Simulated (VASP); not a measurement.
# CdSn2O3 (Cmmm) in VASP: a series of runs

The runs below take CdSn2O3 through relaxation of cell and atoms, with PBE.

All numbers are computed with VASP 6.6.1; they aren't measurements. Logs are shortened: lines on timing, memory, paths and dates and some standing lists are left out, and cuts for length are marked.

**1. The cell of the first run**

It takes space group Cmmm (No. 65, orthorhombic). The conventional cell has a = 7.741 Å, b = 9.973 Å, c = 3.246 Å, α = 90.00°, β = 90.00°, γ = 90.00°. Cd (site symmetry mmm) has 4 O at 2.19 Å within 2.9 Å. Within 2.9 Å of Sn (site symmetry 2/m) lie 2 O at 2.19 Å. Within 3.0 Å of O (site symmetry m2m) lie 2 Sn at 2.19 Å and 2 Cd at 2.19 Å and 1 O at 2.94 Å. Within 4.5 Å of O (site symmetry mmm) lie 14 O at 3.25 to 4.45 Å and 8 Sn at 3.55 Å and 2 Cd at 3.87 Å.

The cell was generated, and may not be a known phase.

**2. Relaxation of cell and atoms, PBE**

Contents of INCAR:

```
PREC = Accurate
ENCUT = 600
EDIFF = 1E-7
ISMEAR = 0
SIGMA = 0.1
LREAL = F
LASPH = T
NELM = 80
ALGO = Normal
ISIF = 3
LWAVE = F
LCHARG = F
GGA = PE
IBRION = 2
NSW = 100
EDIFFG = -0.01
```

Contents of KPOINTS:

```
Automatic mesh
0
Gamma
  6 6 12
```

Contents of POSCAR:

```
CdSn2O3
1.0
    3.8703429004     -4.9866560377      0.0000000000
    3.8703429004      4.9866560377      0.0000000000
    0.0000000000      0.0000000000      3.2455162865
Cd Sn O
1 2 3
Direct
    0.0000000000      0.0000000000      0.5000000000
    0.5000000000      0.0000000000      0.0000000000
    0.0000000000      0.5000000000      0.0000000000
    0.8526472908      0.1473527092      0.0000000000
    0.1473527092      0.8526472908      0.0000000000
    0.5000000000      0.5000000000      0.5000000000
```

Potentials or basis: VASP PAW PBE potentials, release 64 (Cd, Sn_d, O).

The run is started by

```
cat potpaw_PBE.64/Cd/POTCAR potpaw_PBE.64/Sn_d/POTCAR potpaw_PBE.64/O/POTCAR > POTCAR
mpirun -np 1 vasp_std > vasp.out
```

OUTCAR:

```text
PREC = Accurate
   ENCUT = 600
   EDIFF = 1E-7
   ISMEAR = 0
   LREAL = F
   LASPH = T
   NELM = 80
   ISIF = 3
   GGA = PE
   IBRION = 2
   NSW = 100
   EDIFFG = -0.01

 ion  position               nearest neighbor table
   1  0.000  0.000  0.500-   4 2.19   5 2.19   4 2.19   5 2.19   2 3.55   3 3.55   2 3.55   3 3.55
                             3 3.55   3 3.55   2 3.55   2 3.55
   2  0.500  0.000  0.000-   4 2.19   5 2.19   1 3.55   1 3.55   1 3.55   1 3.55
   3  0.000  0.500  0.000-   4 2.19   5 2.19   1 3.55   1 3.55   1 3.55   1 3.55
   4  0.853  0.147  0.000-   2 2.19   3 2.19   1 2.19   1 2.19
   5  0.147  0.853  0.000-   2 2.19   3 2.19   1 2.19   1 2.19
   6  0.500  0.500  0.500-

  LATTYP: Found a base centered orthorhombic cell.
 ALAT       =     7.7406858008
 B/A-ratio  =     1.2884274510
 C/A-ratio  =     0.4192801995

  Lattice vectors:

 A1 = (   3.8703429004,  -4.9866560377,   0.0000000000)
 A2 = (   3.8703429004,   4.9866560377,   0.0000000000)
 A3 = (   0.0000000000,   0.0000000000,   3.2455162865)

Analysis of symmetry for initial positions (statically):
=====================================================================
 Subroutine PRICEL returns:
 Original cell was already a primitive cell.

 Routine SETGRP: Setting up the symmetry group for a
 base centered orthorhombic supercell.

 Subroutine GETGRP returns: Found  8 space group operations
 (whereof  8 operations were pure point group operations)
 out of a pool of  8 trial point group operations.

The static configuration has the point symmetry D_2h.

Analysis of symmetry for dynamics (positions and initial velocities):
=====================================================================
 Subroutine PRICEL returns:
 Original cell was already a primitive cell.

 Routine SETGRP: Setting up the symmetry group for a
 base centered orthorhombic supercell.

 Subroutine GETGRP returns: Found  8 space group operations
 (whereof  8 operations were pure point group operations)
 out of a pool of  8 trial point group operations.

The dynamic configuration has the point symmetry D_2h.

 Subroutine INISYM returns: Found  8 space group operations
 (whereof  8 operations are pure point group operations),
 and found     1 'primitive' translations

----------------------------------------------------------------------------------------

                                     Primitive cell

  volume of cell :     125.2774
[... 99 lines left out ...]
   EDIFFG = -.1E-01   stopping-criterion for IOM
   NSW    =    100    number of steps for IOM
   IBRION =      2    ionic relax: 0-MD 1-quasi-New 2-CG
   NFREE  =      1    steps in history (QN), initial steepest desc. (CG)
   ISIF   =      3    stress and relaxation
   ISYM   =      2    0-nonsym 1-usesym 2-fastsym
   POTIM  = 0.5000    time-step for ionic-motion
   TEBEG  =    0.0;   TEEND  =   0.0 temperature during run
   PSTRESS=    0.0 pullay stress
   NELECT =      58.0000    total number of electrons
   NUPDOWN=      -1.0000    fix difference up-down
   EMIN   =  10.00;   EMAX   =-10.00  energy-range for DOS
   EFERMI =   0.00;   METHOD = LEGACY
   ISMEAR =     0;   SIGMA  =   0.10  broadening in eV -4-tet -1-fermi 0-gaus
   EFERMI_NEDOS =   21; number of points for ismear=-14 and -15
   IALGO  =     38    algorithm
   IMIX   =      4    mixing-type and parameters
     AMIX     =   0.40;   BMIX     =  1.00
     AMIX_MAG =   1.60;   BMIX_MAG =  1.00
  volume/ion in A,a.u.               =      20.88       140.90
  Fermi-wavevector in a.u.,A,eV,Ry     =   1.266465  2.393272 21.822850  1.603934
  Thomas-Fermi vector in A             =   2.399665
   LORBIT       =      0    0 simple, 1 ext, 2 COOP (PROOUT), +10 PAW based schemes
   GGA     = PE    functional components
   LHFCALC =     F    Hartree Fock is set to
   AEXX    =    0.0000 exact exchange contribution
   IVDW    =     0    specifies the selected vdW correction
   LEPSILON=     F    determine dielectric tensor
   LRPA    =     F    only Hartree local field effects (RPA)
 conjugate gradient relaxation of ions
 non-spin polarized calculation
 Gauss-broadening in eV      SIGMA  =   0.10
  energy-cutoff  :      600.00
  volume of cell :      125.28
 maximum number of plane-waves:      4206
   NGX = 25   NGY = 25   NGZ = 13

--------------------------------------- Ionic step        1  -------------------------------------------

 number of electron      57.9999979 magnetization

 Free energy of the ion-electron system (eV)
  ---------------------------------------------------
  ext. energy  EPLUGINS =         0.00000000
  ---------------------------------------------------
  free energy    TOTEN  =       -24.69631299 eV

  energy without entropy =      -24.68297755  energy(sigma->0) =      -24.68964527

------------------------ aborting loop because EDIFF is reached ----------------------------------------

  FORCE on cell =-STRESS in cart. coord.  units (eV):
  Direction    XX          YY          ZZ          XY          YZ          ZX
  --------------------------------------------------------------------------------------
  -------------------------------------------------------------------------------------
  Total       -0.0590776      0.1767385      0.5916459      0.0000000      0.0000000      0.0000000
  in kB       -0.7555453      2.2603161      7.5665825      0.0000000      0.0000000      0.0000000
  external PRESSURE =       3.0237844 kB  Pullay stress =       0.0000000 kB
[... 267 lines left out ...]
--------------------------------------- Ionic step        8  -------------------------------------------

 number of electron      57.9999983 magnetization

 Free energy of the ion-electron system (eV)
  ---------------------------------------------------
  ext. energy  EPLUGINS =         0.00000000
  ---------------------------------------------------
  free energy    TOTEN  =       -24.69887524 eV

  energy without entropy =      -24.68490094  energy(sigma->0) =      -24.69188809

 E-fermi :   3.1494     XC(G=0):  -9.2901

 val. band max:        3.1475830377   @ k =   0.3333   0.0000   0.5000
 cond. band min:       3.1526310962   @ k =   0.3333   0.1667   0.5000
 fundamental gap:      0.0050480585
 Fermi energy:         3.1493988788

 k-point     1 :       0.0000    0.0000    0.0000
  band No.  band energies     occupation
      1     -18.7277      2.00000
      2     -18.4815      2.00000
      3     -18.4788      2.00000
      4     -18.3845      2.00000
      5     -18.3828      2.00000
      6     -18.3732      2.00000
[... 877 lines left out ...]
     33       7.0481      0.00000
     34       8.8426      0.00000

 [... further k-points ...]
[... 5 lines left out ...]
  --------------------------------------------------------------------------------------
  -------------------------------------------------------------------------------------
  Total        0.0517733      0.0015383     -0.0216827     -0.0000000      0.0000000      0.0000000
  in kB        0.6592721      0.0195885     -0.2761034     -0.0000000      0.0000000      0.0000000
  external PRESSURE =       0.1342524 kB  Pullay stress =       0.0000000 kB
[... 21 lines left out ...]
  FREE ENERGIE OF THE ION-ELECTRON SYSTEM (eV)
  ---------------------------------------------------
  free  energy   TOTEN  =       -24.6988752437 eV

  energy  without entropy=      -24.6849009407  energy(sigma->0) =      -24.69188809

 reached required accuracy - stopping structural energy minimisation
```

OSZICAR:

```text
N       E                     dE             d eps       ncg     rms          rms(c)
DAV:   1     0.712902043335E+03    0.71290E+03   -0.31481E+04  6438   0.246E+03
DAV:   2     0.901553728952E+02   -0.62275E+03   -0.61007E+03  6524   0.650E+02
DAV:   3    -0.247688216484E+02   -0.11492E+03   -0.11159E+03  7408   0.226E+02
[... 85 lines left out ...]
DAV:   3    -0.246988926539E+02   -0.76928E-05   -0.15992E-04  7060   0.409E-02    0.413E-02
DAV:   4    -0.246988774174E+02    0.15237E-04   -0.87251E-05  7590   0.241E-02    0.843E-03
DAV:   5    -0.246988758724E+02    0.15450E-05   -0.33491E-06  7722   0.170E-02    0.295E-03
DAV:   6    -0.246988753427E+02    0.52971E-06   -0.44385E-07  6372   0.451E-03    0.627E-04
DAV:   7    -0.246988752437E+02    0.99056E-07   -0.34332E-08  3128   0.178E-03
   8 F= -.24698875E+02 E0= -.24691888E+02  d E =-.664647E-04
```

CONTCAR:

```text
CdSn2O3
   1.00000000000000
     3.8755982034548917   -4.9608301674615305    0.0000000000000000
     3.8755982034548917    4.9608301674615305    0.0000000000000000
     0.0000000000000000    0.0000000000000000    3.2721169129039098
  Cd              Sn              O
     1     2     3
Direct
     0.0000000000000000    0.0000000000000000    0.5000000000000000
     0.5000000000000000    0.0000000000000000    0.0000000000000000
     1.0000000000000000    0.5000000000000000    0.0000000000000000
     0.8520752834024155    0.1479247165975845    0.0000000000000000
     0.1479247165975845    0.8520752834024155    0.0000000000000000
     0.5000000000000000    0.5000000000000000    0.5000000000000000

  0.00000000E+00  0.00000000E+00  0.00000000E+00
  0.00000000E+00  0.00000000E+00  0.00000000E+00
  0.00000000E+00  0.00000000E+00  0.00000000E+00
  0.00000000E+00  0.00000000E+00  0.00000000E+00
  0.00000000E+00  0.00000000E+00  0.00000000E+00
  0.00000000E+00  0.00000000E+00  0.00000000E+00
```

Wall time 25 min (1 thread of Intel Xeon 6975P-C (Granite Rapids), shared host); peak memory 0.6 GiB.

Results:

* Free energy: -24.6989 eV
* Relaxed volume: 20.97 Å³/atom
* Relaxed cell: a = 6.295 Å, b = 6.295 Å, c = 3.272 Å, α = 90.00°, β = 90.00°, γ = 104.00°
* Space group after relaxing (to 0.1 Å): Cmmm (No. 65)
* Energy gained by relaxing: 0.4 meV/atom
* Ionic steps: 8
* Pressure after relaxing: 0.0 GPa
* Largest force after relaxing: 0.009 eV/Å
* Band gap on the k mesh: zero (bands 29 and 30 overlap by 0.71 eV)

Forces on the atoms (eV/Å):
```
Cd   0.000  0.000  0.000
Sn   0.000  0.000  0.000
Sn   0.000  0.000  0.000
O    0.000  0.009  0.000
O    0.000 -0.009  0.000
O    0.000  0.000  0.000
```

Stress tensor (GPa, compression positive):
```
 0.07  0.00  0.00
 0.00  0.00  0.00
 0.00  0.00 -0.03
```

Step by step:
| step | energy change (eV) | largest force (eV/Å) | pressure (GPa) | volume (Å³) |
| --- | --- | --- | --- | --- |
| 1 | 0.0000 | 0.1177 | 0.30 | 125.28 |
| 2 | -0.0018 | 0.0327 | -0.07 | 125.99 |
| 3 | -0.0019 | 0.0093 | -0.01 | 125.88 |
| 4 | -0.0021 | 0.0031 | -0.02 | 125.91 |
| 5 | -0.0025 | 0.0161 | -0.05 | 125.99 |
| 6 | -0.0025 | 0.0200 | -0.06 | 126.01 |
| 7 | -0.0026 | 0.0071 | 0.02 | 125.79 |
| 8 | -0.0026 | 0.0089 | 0.01 | 125.82 |

Final structure:
```
Cd Sn O
1.0
     3.87560   -4.96083    0.00000
     3.87560    4.96083    0.00000
     0.00000    0.00000    3.27212
Cd Sn O
1 2 3
Direct
  0.00000 0.00000 0.50000
  0.50000 0.00000 0.00000
  0.00000 0.50000 0.00000
  0.85208 0.14792 0.00000
  0.14792 0.85208 0.00000
  0.50000 0.50000 0.50000
```

Levels at points of the mesh, in eV from the Fermi level:
```csv
k point,band 27,band 28,band 29,band 30,band 31,band 32
"(0.00, 0.00, 0.00)",-1.24,-1.06,0.15,1.61,1.70,3.13
"(0.50, 0.00, 0.00)",-1.24,-0.36,0.15,0.50,1.95,2.35
"(0.50, 0.50, 0.00)",-0.47,-0.40,-0.10,0.16,0.86,1.65
"(0.00, 0.00, 0.50)",-0.72,-0.63,-0.56,-0.55,0.28,2.57
"(0.50, 0.00, 0.50)",-1.19,-1.17,-0.58,-0.53,0.14,2.69
"(0.50, 0.50, 0.50)",-1.21,-0.93,0.01,0.23,0.37,2.48
```

Caveat: semilocal functionals underestimate gaps, and a narrow one can read as zero; spin-orbit coupling is left out, which moves the levels of the heavy elements.

**3. Relaxation of cell and atoms, PBE**

This run uses another cell than the first one, of 17.77 Å³/atom.

Contents of INCAR:

```
SYSTEM = CdSn2O3
  PREC = Accurate
  ENCUT = 700
  EDIFF = 1E-7
  ISMEAR = 0
  SIGMA = 0.1
  LREAL = .False.
  LASPH = .True.
  NELM = 120
  ALGO = Normal
  ISIF = 3
  LWAVE = .False.
  LCHARG = .False.
  GGA = PE
  IBRION = 2
  NSW = 90
  EDIFFG = -0.04
  GGA_COMPAT = .False.
  NELMIN = 4
```

Contents of KPOINTS:

```
Automatic mesh
0
Gamma
  4 4 4
  0 0 0
```

Contents of POSCAR:

```
CdSn2O3
1.0
    3.2593436200     -3.7999709000      0.0000000000
    3.2593436200      3.7999709000      0.0000000000
    0.0000000000      0.0000000000      4.3048576600
Cd Sn O
1 2 3
Direct
    0.0000000000      0.0000000000      0.5000000000
    0.0000000000      0.5000000000      0.0000000000
    0.5000000000      0.0000000000      0.0000000000
    0.2104916100      0.2104916100      0.0000000000
    0.7895083900      0.7895083900      0.0000000000
    0.5000000000      0.5000000000      0.5000000000
```

Potentials or basis: VASP PAW PBE potentials, release 64 (Cd_sv_GW, Sn_d, O).

The run is started by

```
cat potpaw_PBE.64/Cd_sv_GW/POTCAR potpaw_PBE.64/Sn_d/POTCAR potpaw_PBE.64/O/POTCAR > POTCAR
mpirun -np 1 vasp_std > vasp.out
```

Wall time 35 min (1 thread of Intel Xeon 6975P-C (Granite Rapids), shared host); peak memory 0.43 GiB.

It converged, with:

| Quantity | Value |
| --- | --- |
| Free energy | -24.7055 eV |
| Relaxed volume | 20.20 Å³/atom |
| Relaxed cell | a = 6.103 Å, b = 6.103 Å, c = 3.285 Å, α = 90.00°, β = 90.00°, γ = 81.99° |
| Space group after relaxing (to 0.1 Å) | Cmmm (No. 65) |
| Energy gained by relaxing | 431.3 meV/atom |
| Ionic steps | 31 |
| Pressure after relaxing | 0.0 GPa |
| Largest force after relaxing | 0.020 eV/Å |
| Band gap on the k mesh | zero (bands 33 and 34 overlap by 0.57 eV) |

Forces in eV/Å, atoms in the order of the input:
```
Cd   0.000  0.000  0.000
Sn   0.000  0.000  0.000
Sn   0.000  0.000  0.000
O   -0.020  0.000  0.000
O    0.020  0.000  0.000
O    0.000  0.000  0.000
```

Stress tensor (GPa, compression positive):
```
 0.29  0.00  0.00
 0.00 -0.09  0.00
 0.00  0.00 -0.17
```

The path:
```tsv
step	energy change (eV)	largest force (eV/Å)	pressure (GPa)	volume (Å³)
1	0.0000	1.2155	9.27	106.63
2	-0.7916	0.0714	-7.21	122.09
3	-1.0332	0.3647	-3.25	116.20
4	-1.0333	0.3820	-3.09	116.01
5	-1.1706	0.1483	-1.57	111.06
6	-1.2255	0.1578	0.43	106.66
7	-1.2268	0.2217	0.86	105.87
8	-1.2708	0.1282	0.59	105.80
9	-1.3120	0.0090	0.48	105.42
10	-1.3135	0.0025	0.52	105.30
11	-1.3559	0.3260	0.19	106.70
12	-1.4253	1.2342	-0.14	110.55
13	-1.4257	1.4671	-0.11	111.66
14	-1.4311	1.4945	-0.14	111.88
15	-1.4465	1.5738	-0.19	112.53
16	-1.4742	1.7223	-0.26	113.80
17	-1.5099	1.9501	-0.34	116.19
18	-1.5898	1.9544	-0.63	117.10
19	-1.8301	1.9734	-1.36	119.65
20	-2.1718	1.7030	-3.28	123.95
21	-2.1996	1.6245	-3.84	124.88
22	-2.3697	1.2479	-2.57	122.31
23	-2.4889	0.2906	0.43	117.93
24	-2.4894	0.3614	0.21	118.19
25	-2.5147	0.3337	0.44	118.19
26	-2.5616	0.2320	1.11	118.16
27	-2.5370	0.0180	2.51	117.89
28	-2.5697	0.1579	1.62	118.10
29	-2.5866	0.0505	-0.03	121.26
30	-2.5866	0.0521	-0.01	121.21
31	-2.5875	0.0200	0.01	121.18
```

Final structure:
```
CELL_PARAMETERS angstrom
4.60636 -4.00384 0.00000
4.60636 4.00384 0.00000
0.00000 0.00000 3.28531
ATOMIC_POSITIONS crystal
Cd 0.00000 0.00000 0.50000
Sn 0.00000 0.50000 0.00000
Sn 0.50000 0.00000 0.00000
O 0.15605 0.15605 0.00000
O 0.84395 0.84395 0.00000
O 0.50000 0.50000 0.50000
```

Levels at points of the mesh, in eV from the Fermi level:
```
           k point  band 30  band 31  band 32  band 33  band 34  band 35  band 36  band 37
(0.00, 0.00, 0.00)    -1.44    -0.97    -0.84     0.05     1.34     1.90     3.45     3.73
(0.50, 0.00, 0.00)    -1.54    -1.21    -0.34     0.06     0.42     1.97     2.85     4.21
(0.50, 0.50, 0.00)    -1.58    -0.42    -0.15    -0.12     0.06     1.34     1.83     3.65
(0.00, 0.00, 0.50)    -1.28    -0.78    -0.67    -0.52    -0.35     0.53     2.07     3.29
(0.50, 0.00, 0.50)    -1.36    -1.15    -1.14    -0.61    -0.51     0.29     2.85     3.07
(0.50, 0.50, 0.50)    -1.40    -1.07    -0.90     0.02     0.37     0.53     2.29     3.30
```

Caveat: the k points lie up to 0.48 Å⁻¹ apart in the final cell, too coarse for converged energies and pressures of a metal; semilocal functionals underestimate gaps, and a narrow one can read as zero; a cell axis changed by over 15 % at a fixed basis, so the end point is rough; spin-orbit coupling is left out, which moves the levels of the heavy elements.

The gap in the log of VASP goes by the Fermi energy; the results here count the filled bands.